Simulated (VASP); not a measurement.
Input of a VASP 6.6.1 run:

File INCAR:

```
PREC = Accurate
ENCUT = 520
EDIFF = 1E-8
ISMEAR = -1
SIGMA = 0.08
LREAL = False
LASPH = True
NELM = 60
ALGO = Normal
ISIF = 2
LWAVE = False
LCHARG = False
LEFG = True
NBANDS = 15
```

Contents of KPOINTS:

```
regular mesh
0
Gamma
  12 12 12
```

File POSCAR:

```
Al2Pt
1.0
    0.0000000000      2.9845500000      2.9550000000
    2.9845500000      0.0000000000      2.9550000000
    2.9845500000      2.9845500000      0.0000000000
Al Pt
2 1
Direct
    0.2500000000      0.2500000000      0.2500000000
    0.7500000000      0.7500000000      0.7500000000
    0.0000000000      0.0000000000      0.0000000000
```

Potentials or basis: VASP PAW LDA potentials, release 64 (Al, Pt).

Run with:

```sh
$ cat potpaw_LDA.64/Al/POTCAR potpaw_LDA.64/Pt/POTCAR > POTCAR
$ mpirun -np 1 vasp_std > vasp.out
```

Problem. Estimate the band gap on the k mesh.

Solution. Zero (bands 8 and 9 overlap by 5.37 eV).

Problem. What does it give for the pressure?

Solution. -6.1 GPa.

Electric field gradients, principal values (V/Å²):
| atom | least | middle | greatest (by size) |
| --- | --- | --- | --- |
| 1 Al | 0.168 | 0.168 | -0.335 |
| 2 Al | 0.168 | 0.168 | -0.335 |
| 3 Pt | -6.144 | -6.144 | 12.288 |

Caveat: the cell differs from its parent crystal (equal xx and yy strain of +1 %); the cell stands under tension; without QUAD_EFG the Cq values of the log hold for a quadrupole moment of 1 mb, not for the nuclei; spin-orbit coupling is left out, which moves the levels of the heavy elements.

Run time: the VASP run behind this (3 atoms in its input) took 62 s of wall time on one MPI rank of AMD EPYC 9R45 (Zen 5). The host was shared with other jobs.
